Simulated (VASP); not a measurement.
Write the native input for VASP 6.6.1 that does the following.

| Quantity | Value |
| --- | --- |
| Task | single point |
| Functional | PBE |
| Potentials or basis | VASP PAW PBE potentials, release 64 (Hf_pv, O) |
| Cutoff | 520 eV |
| k mesh | 2 × 2 × 2, shifted |
| Occupations | fermi-dirac, width 0.01 eV |
| Spin | no spin polarisation |
| Dipole correction | no |
| Further INCAR settings | ALGO = Normal; EDIFF = 1e-06; NBANDS = 102 |

The structure of Hf8O15 (a cell with a defect) lies in POSCAR:

```
Hf8O15
1.0
    0.0000000000      5.0690718900      5.1011025500
    5.2936327600      0.0000000000      5.1011025500
    5.2936327600      5.0690718900      0.0000000000
Hf O
8 15
Direct
    0.2420501300      0.0062112000      0.0266902700
    0.7333121200      0.5045482900      0.5355482300
    0.2736301900      0.4765011700      0.9983781300
    0.7735190400      0.9738933800      0.4935645100
    0.2236755600      0.0259204900      0.5120259800
    0.7249914200      0.5219559200      0.0100530300
    0.2561037400      0.4905644600      0.4784987600
    0.7561024800      0.9857383900      0.9779775800
    0.0385386600      0.3308905500      0.0385924200
    0.5411034600      0.8373553900      0.5301626200
    0.9100537700      0.9708482400      0.1591117600
    0.1104004000      0.3801865900      0.3544131100
    0.6090164600      0.8808627900      0.8487392300
    0.3414731500      0.6463783500      0.1183726100
    0.8397169000      0.1478660300      0.6234600600
    0.1334054700      0.8602889200      0.4077478400
    0.4133636800      0.4634432800      0.6672580000
    0.4063664300      0.0967261700      0.1340823600
    0.8960299100      0.5841724100      0.6478011500
    0.2235712000      0.1611791800      0.7088782800
    0.7179294100      0.6582545900      0.2100904000
    0.0909170200      0.7893951800      0.8352941600
    0.5830153900      0.2870432600      0.3385821700
```

These files were run (other wordings do the same):

INCAR

```
  PREC = Accurate
  ENCUT = 520
  EDIFF = 1E-6
  ISMEAR = -1
  SIGMA = 0.01
  LREAL = False
  LASPH = True
  NELM = 120
  ALGO = Normal
  ISIF = 2
  LWAVE = False
  LCHARG = False
  GGA = PE
  NBANDS = 102
  GGA_COMPAT = False
```

KPOINTS

```
Automatic mesh
0
Gamma
  2 2 2
  0.5 0.5 0.5
```

Potentials or basis: VASP PAW PBE potentials, release 64 (Hf_pv, O).

Run with:

```console
$ cat potpaw_PBE.64/Hf_pv/POTCAR potpaw_PBE.64/O/POTCAR > POTCAR
$ mpirun -np 1 vasp_std > vasp.out
```

Results of the run:

```
Pressure               : -5.1 GPa
Largest force          : 0.427 eV/Å
Band gap on the k mesh : 1.46 eV
```

Caveat: spin-orbit coupling is left out, which moves the levels of the heavy elements.

Wall time 14 min on 1 thread of Oxide Virtual Turin-like Processor (shared host), peak memory 0.57 GiB.
